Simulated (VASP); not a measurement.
# ZnO (P1) in VASP: single point with PBE

Aim: the single point of ZnO with PBE.

All numbers are computed with VASP 6.6.1; they aren't measurements. Logs are shortened: lines on timing, memory, paths and dates and some standing lists are left out, and cuts for length are marked.

### 1 The cell of the first run

The typed cell holds 4 atoms: a = 3.249 Å, b = 3.263 Å, c = 5.204 Å, α = 90.21°, β = 90.57°, γ = 120.43°.

### 2 Single point, PBE (equal xy, yz and zx shear strains of -1 %)

Contents of INCAR:

```
SYSTEM = ZnO
  ALGO = Normal
  EDIFF = 1E-6
  ENCUT = 600
  GGA = PE
  GGA_COMPAT = .False.
  ISIF = 2
  ISMEAR = -1
  LASPH = .True.
  LCHARG = .False.
  LREAL = .False.
  LWAVE = .False.
  NBANDS = 26
  NELM = 120
  PREC = Accurate
  SIGMA = 0.02
```

Contents of KPOINTS:

```
k-points
0
Gamma
  11 11 6
  0 0 0
```

Contents of POSCAR:

```
ZnO
1.0
    3.2493987239     -0.0162469936     -0.0162469936
   -1.6387696711      2.8221853387     -0.0059468124
   -0.0260190000     -0.0260190000      5.2038000000
Zn O
2 2
Direct
    0.3333333333      0.6666666667      0.0000000000
    0.6666666667      0.3333333333      0.5000000000
    0.3333333333      0.6666666667      0.3821000000
    0.6666666667      0.3333333333      0.8821000000
```

Potentials or basis: VASP PAW PBE potentials, release 64 (Zn, O).

Run with:

```sh
$ cat potpaw_PBE.64/Zn/POTCAR potpaw_PBE.64/O/POTCAR > POTCAR
$ mpirun -np 1 vasp_std > vasp.out
```

OUTCAR:

```text
SYSTEM = ZnO
   EDIFF = 1E-6
   ENCUT = 600
   GGA = PE
   ISIF = 2
   ISMEAR = -1
   LASPH = .True.
   LREAL = .False.
   NELM = 120
   PREC = Accurate

 ion  position               nearest neighbor table
   1  0.333  0.667  0.000-   4 1.96   4 1.98   4 1.98   3 1.99
   2  0.667  0.333  0.500-   3 1.97   3 1.97   3 1.98   4 1.99
   3  0.333  0.667  0.382-   2 1.97   2 1.97   2 1.98   1 1.99
   4  0.667  0.333  0.882-   1 1.96   1 1.98   1 1.98   2 1.99

  LATTYP: Found a triclinic cell.
 ALAT       =     3.2354147350
 B/A-ratio  =     1.0043472705
 C/A-ratio  =     1.6084275185
 COS(alpha) =     0.0099745013
 COS(beta)  =     0.0136846555
 COS(gamma) =     0.4934979113

  Lattice vectors:

 A1 = (   1.6106290528,   2.8059383451,  -0.0221938060)
 A2 = (   3.2493987239,  -0.0162469936,  -0.0162469936)
 A3 = (   0.0260190000,   0.0260190000,  -5.2038000000)

Analysis of symmetry for initial positions (statically):
=====================================================================
 Subroutine PRICEL returns:
 Original cell was already a primitive cell.

 Routine SETGRP: Setting up the symmetry group for a
 triclinic supercell.

 Subroutine GETGRP returns: Found  1 space group operations
 (whereof  1 operations were pure point group operations)
 out of a pool of  2 trial point group operations.

The static configuration has the point symmetry C_1 .

Analysis of symmetry for dynamics (positions and initial velocities):
=====================================================================
 Subroutine PRICEL returns:
 Original cell was already a primitive cell.

 Routine SETGRP: Setting up the symmetry group for a
 triclinic supercell.

 Subroutine GETGRP returns: Found  1 space group operations
 (whereof  1 operations were pure point group operations)
 out of a pool of  2 trial point group operations.

The dynamic configuration has the point symmetry C_1 .

 Subroutine INISYM returns: Found  1 space group operations
 (whereof  1 operations are pure point group operations),
 and found     1 'primitive' translations

----------------------------------------------------------------------------------------

                                     Primitive cell

  volume of cell :      47.5800

  direct lattice vectors                    reciprocal lattice vectors
     3.249398724 -0.016246994 -0.016246994     0.308657614  0.179234594  0.002439461
    -1.638769671  2.822185339 -0.005946812     0.001785809  0.355376076  0.001785809
    -0.026019000 -0.026019000  5.203800000     0.000965713  0.000965713  0.192176920

  length of vectors
     3.249479958  3.263484562  5.203930093     0.356932085  0.355385049  0.192181772

  position of ions in fractional coordinates (direct lattice)
     0.333333333  0.666666667  1.000000000
     0.666666667  0.333333333  0.500000000
     0.333333333  0.666666667  0.382100000
     0.666666667  0.333333333  0.882100000

  ion indices of the primitive-cell ions
   primitive index   ion index
                 1           1
                 2           2
                 3           3
                 4           4

----------------------------------------------------------------------------------------

 KPOINTS: k-points

Automatic generation of k-mesh.
 Grid dimensions read from file:
 generate k-points for:   11   11    6

 Generating k-lattice:

  Cartesian coordinates                     Fractional coordinates (reciprocal lattice)
     0.028059783  0.016294054  0.000221769     0.090909091  0.000000000  0.000000000
     0.000162346  0.032306916  0.000162346    -0.000000000  0.090909091 -0.000000000
     0.000160952  0.000160952  0.032029487     0.000000000  0.000000000  0.166666667

  Length of vectors
     0.032448371  0.032307732  0.032030295

  Shift w.r.t. Gamma in fractional coordinates (k-lattice)
     0.000000000  0.000000000  0.000000000

 Subroutine IBZKPT returns following result:
 ===========================================

 Found    364 irreducible k-points:

 Following reciprocal coordinates:
            Coordinates               Weight
  0.000000  0.000000  0.000000      1.000000
  0.090909  0.000000 -0.000000      2.000000
  0.181818  0.000000  0.000000      2.000000
  0.272727  0.000000  0.000000      2.000000
  0.363636  0.000000  0.000000      2.000000
  0.454545  0.000000  0.000000      2.000000
[... 16 lines left out ...]
  0.454545  0.181818  0.000000      2.000000
 -0.454545  0.181818  0.000000      2.000000
 [... further k-points ...]
   k-points           NKPTS =    364   k-points in BZ     NKDIM =    364   number of bands    NBANDS=     26
   number of dos      NEDOS =    301   number of ions     NIONS =      4
   total plane-waves  NPLWV =  32928
   dimension x,y,z NGX =    28 NGY =   28 NGZ =   42
   dimension x,y,z NGXF=    56 NGYF=   56 NGZF=   84
   ions per type =               2   2
   NGX,Y,Z   is equivalent  to a cutoff of  14.33, 14.26, 13.42 a.u.
   NGXF,Y,Z  is equivalent  to a cutoff of  28.65, 28.53, 26.83 a.u.
 SYSTEM =  ZnO
   PREC   = accura    normal or accurate (medium, high low for compatibility)
   ISTART =      0    job   : 0-new  1-cont  2-samecut
   ICHARG =      2    charge: 1-file 2-atom 10-const
   ISPIN  =      1    spin polarized calculation?
   LNONCOLLINEAR =      F non collinear calculations
   LSORBIT =      F    spin-orbit coupling
   LASPH  =      T    aspherical Exc in radial PAW
   ENCUT  =  600.0 eV  44.10 Ry    6.64 a.u.   6.49  6.52 10.39*2*pi/ulx,y,z
   NELM   =    120;   NELMIN=  2; NELMDL= -5     # of ELM steps
   EDIFF  = 0.1E-05   stopping-criterion for ELM
   LREAL  =      F    real-space projection
   EDIFFG = 0.1E-04   stopping-criterion for IOM
   NSW    =      0    number of steps for IOM
   IBRION =     -1    ionic relax: 0-MD 1-quasi-New 2-CG
   NFREE  =      0    steps in history (QN), initial steepest desc. (CG)
   ISIF   =      2    stress and relaxation
   ISYM   =      2    0-nonsym 1-usesym 2-fastsym
   POTIM  = 0.5000    time-step for ionic-motion
   TEBEG  =    0.0;   TEEND  =   0.0 temperature during run
   PSTRESS=    0.0 pullay stress
   NELECT =      36.0000    total number of electrons
   NUPDOWN=      -1.0000    fix difference up-down
   EMIN   =  10.00;   EMAX   =-10.00  energy-range for DOS
   EFERMI =   0.00;   METHOD = LEGACY
   ISMEAR =    -1;   SIGMA  =   0.02  broadening in eV -4-tet -1-fermi 0-gaus
   EFERMI_NEDOS =   21; number of points for ismear=-14 and -15
   IALGO  =     38    algorithm
   IMIX   =      4    mixing-type and parameters
     AMIX     =   0.40;   BMIX     =  1.00
     AMIX_MAG =   1.60;   BMIX_MAG =  1.00
  volume/ion in A,a.u.               =      11.90        80.27
  Fermi-wavevector in a.u.,A,eV,Ry     =   1.491766  2.819030 30.277955  2.225367
  Thomas-Fermi vector in A             =   2.604380
   LORBIT       =      0    0 simple, 1 ext, 2 COOP (PROOUT), +10 PAW based schemes
   GGA     = PE    functional components
   LHFCALC =     F    Hartree Fock is set to
   AEXX    =    0.0000 exact exchange contribution
   IVDW    =     0    specifies the selected vdW correction
   LEPSILON=     F    determine dielectric tensor
   LRPA    =     F    only Hartree local field effects (RPA)
 non-spin polarized calculation
  energy-cutoff  :      600.00
  volume of cell :       47.58
 maximum number of plane-waves:      1613
 NGX is ok and might be reduce to    28
   NGX = 13   NGY = 13   NGZ = 21

 number of electron      36.0000006 magnetization

 Free energy of the ion-electron system (eV)
  ---------------------------------------------------
  ext. energy  EPLUGINS =         0.00000000
  ---------------------------------------------------
  free energy    TOTEN  =       -17.82326476 eV

  energy without entropy =      -17.82326476  energy(sigma->0) =      -17.82326476

 E-fermi :   1.6182     XC(G=0): -10.9132

 val. band max:        1.2248667990   @ k =   0.0000   0.0000   0.0000
 cond. band min:       1.9965544534   @ k =   0.0000   0.0000   0.0000
 fundamental gap:      0.7716876544
 Fermi energy:         1.6181831824

 k-point     1 :       0.0000    0.0000    0.0000
  band No.  band energies     occupation
      1     -16.8884      2.00000
      2     -16.1586      2.00000
      3      -4.5044      2.00000
      4      -4.5000      2.00000
      5      -4.4147      2.00000
      6      -4.4048      2.00000
[... 18 lines left out ...]
     25      15.3141      0.00000
     26      15.4177      0.00000

 k-point     2 :       0.0909    0.0000   -0.0000
  band No.  band energies     occupation
      1     -16.8424      2.00000
      2     -16.1383      2.00000
      3      -4.5518      2.00000
      4      -4.4757      2.00000
      5      -4.3847      2.00000
      6      -4.3530      2.00000
[... 18 lines left out ...]
     25      15.3627      0.00000
     26      15.4620      0.00000

 k-point     3 :       0.1818    0.0000    0.0000
  band No.  band energies     occupation
      1     -16.7146      2.00000
      2     -16.0857      2.00000
      3      -4.6696      2.00000
      4      -4.4034      2.00000
      5      -4.3726      2.00000
      6      -4.2945      2.00000
[... 18 lines left out ...]
     25      15.2034      0.00000
     26      15.4575      0.00000

 k-point     4 :       0.2727    0.0000    0.0000
  band No.  band energies     occupation
      1     -16.5345      2.00000
      2     -16.0238      2.00000
      3      -4.7739      2.00000
      4      -4.4106      2.00000
      5      -4.3196      2.00000
      6      -4.1732      2.00000
[... 18 lines left out ...]
     25      14.5347      0.00000
     26      15.2752      0.00000

 k-point     5 :       0.3636    0.0000    0.0000
  band No.  band energies     occupation
      1     -16.3480      2.00000
      2     -15.9818      2.00000
      3      -4.7961      2.00000
      4      -4.4527      2.00000
      5      -4.2590      2.00000
      6      -4.0240      2.00000
[... 18 lines left out ...]
     25      14.5233      0.00000
     26      15.2341      0.00000

 k-point     6 :       0.4545    0.0000    0.0000
  band No.  band energies     occupation
      1     -16.2154      2.00000
      2     -15.9757      2.00000
      3      -4.7381      2.00000
      4      -4.5033      2.00000
      5      -4.2317      2.00000
      6      -3.8915      2.00000
[... 427 lines left out ...]
 k-point    21 :       0.2727    0.1818   -0.0000
  band No.  band energies     occupation
      1     -16.2766      2.00000
      2     -15.9733      2.00000
      3      -4.6171      2.00000
      4      -4.4598      2.00000
      5      -4.1949      2.00000
      6      -4.0680      2.00000
[... 18 lines left out ...]
     25      13.0654      0.00000
     26      15.7017      0.00000

 k-point    22 :       0.3636    0.1818   -0.0000
  band No.  band energies     occupation
      1     -16.1543      2.00000
      2     -15.9810      2.00000
      3      -4.5919      2.00000
      4      -4.3019      2.00000
      5      -4.1845      2.00000
      6      -4.0003      2.00000
[... 18 lines left out ...]
     25      13.5298      0.00000
     26      14.8509      0.00000

 k-point    23 :       0.4545    0.1818    0.0000
  band No.  band energies     occupation
      1     -16.1563      2.00000
      2     -15.9811      2.00000
      3      -4.5930      2.00000
      4      -4.2925      2.00000
      5      -4.1923      2.00000
      6      -4.0003      2.00000
[... 18 lines left out ...]
     25      13.5784      0.00000
     26      14.8199      0.00000

 k-point    24 :      -0.4545    0.1818    0.0000
  band No.  band energies     occupation
      1     -16.2806      2.00000
      2     -15.9744      2.00000
      3      -4.6158      2.00000
      4      -4.4548      2.00000
      5      -4.2013      2.00000
      6      -4.0681      2.00000
[... 18 lines left out ...]
     25      13.0586      0.00000
     26      15.6868      0.00000

 [... further k-points ...]

------------------------ aborting loop because EDIFF is reached ----------------------------------------

  FORCE on cell =-STRESS in cart. coord.  units (eV):
  Direction    XX          YY          ZZ          XY          YZ          ZX
  --------------------------------------------------------------------------------------
  -------------------------------------------------------------------------------------
  Total        1.7218188      1.7190965      1.7938669      0.2732580      0.1597505      0.1598537
  in kB       57.9793668     57.8876988     60.4054647      9.2015059      5.3793305      5.3828073
  external PRESSURE =      58.7575101 kB  Pullay stress =       0.0000000 kB

 VOLUME and BASIS-vectors are now :
 -----------------------------------------------------------------------------
  energy-cutoff  :      600.00
  volume of cell :       47.58
      direct lattice vectors                 reciprocal lattice vectors
     3.249398724 -0.016246994 -0.016246994     0.308657614  0.179234594  0.002439461
    -1.638769671  2.822185339 -0.005946812     0.001785809  0.355376076  0.001785809
    -0.026019000 -0.026019000  5.203800000     0.000965713  0.000965713  0.192176920

 POSITION                                       TOTAL-FORCE (eV/Angst)
 -----------------------------------------------------------------------------------
     -0.00938      1.87604     -0.00938         0.130727      0.051097      0.034734
      1.60700      0.91689      2.58909        -0.030693      0.048812      0.032451
     -0.01932      1.86610      1.97899         0.040546     -0.048831     -0.032017
      1.59706      0.90695      4.57746        -0.140580     -0.051078     -0.035168
 -----------------------------------------------------------------------------------
    total drift:                               -0.000048     -0.000043     -0.000816

  FREE ENERGIE OF THE ION-ELECTRON SYSTEM (eV)
  ---------------------------------------------------
  free  energy   TOTEN  =       -17.8232647552 eV

  energy  without entropy=      -17.8232647552  energy(sigma->0) =      -17.82326476
```

It took 20 min on 1 thread of Intel Xeon 8259CL, shared host; peak memory 0.53 GiB.

What came out:

```yaml
Free_energy: -17.8233 eV
Pressure: 5.9 GPa
Largest_force: 0.154 eV/Å
Band_gap_on_the_k_mesh: 0.77 eV
```

Forces in eV/Å, atoms in the order of the input:
```
Zn   0.131  0.051  0.035
Zn  -0.031  0.049  0.032
O    0.041 -0.049 -0.032
O   -0.141 -0.051 -0.035
```

Stress tensor (GPa, compression positive):
```
5.80 0.92 0.54
0.92 5.79 0.54
0.54 0.54 6.04
```

Caveat: the cell differs from its parent crystal (equal xy, yz and zx shear strains of -1 %); the cell stands under pressure; semilocal functionals underestimate gaps, and a narrow one can read as zero.
